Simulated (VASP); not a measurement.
Input of a VASP 6.6.1 run:

INCAR

```
PREC = Accurate ; ENCUT = 600
EDIFF = 1E-6 ; ISMEAR = 0
SIGMA = 0.2 ; LREAL = F
LASPH = T ; NELM = 150
ALGO = Normal ; ISIF = 3
LWAVE = F ; LCHARG = F
ISPIN = 2 ; MAGMOM = 1 1 0
LORBIT = 11 ; LMAXMIX = 4
GGA = PE ; IBRION = 2
NSW = 36 ; EDIFFG = -0.08
```

KPOINTS

```
Automatic mesh
0
Gamma
  5 5 5
```

POSCAR

```
Ti2Cl
1.0
    2.2294396600      1.2871675900      3.3556112700
   -2.2294396600      1.2871675900      3.3556112700
    0.0000000000     -2.5743351800      3.3556112700
Ti Cl
2 1
Direct
    0.7837804400      0.7837804400      0.7837804400
    0.2162195600      0.2162195600      0.2162195600
    0.5000000000      0.5000000000      0.5000000000
```

Potentials or basis: VASP PAW PBE potentials, release 64 (Ti_sv, Cl).

The run is started by

```sh
$ cat potpaw_PBE.64/Ti_sv/POTCAR potpaw_PBE.64/Cl/POTCAR > POTCAR
$ mpirun -np 1 vasp_std > vasp.out
```

Task: Predict the net moment.

Result: 0.00 μB per cell.

Task: Estimate the relaxed volume.

Result: 16.87 Å³/atom.

Forces on the atoms (eV/Å):
```
Ti   0.000  0.000  0.040
Ti   0.000  0.000 -0.040
Cl   0.000  0.000  0.000
```

Caveat: the relaxation stopped at a loose force limit of 0.08 eV/Å, so its end isn't a converged minimum.

Timing: the PBE cell relaxation behind this (3 atoms in its input) took 24 min (wall time) on one MPI rank of Intel Xeon 8259CL. The host was shared with other jobs, which can slow a run.
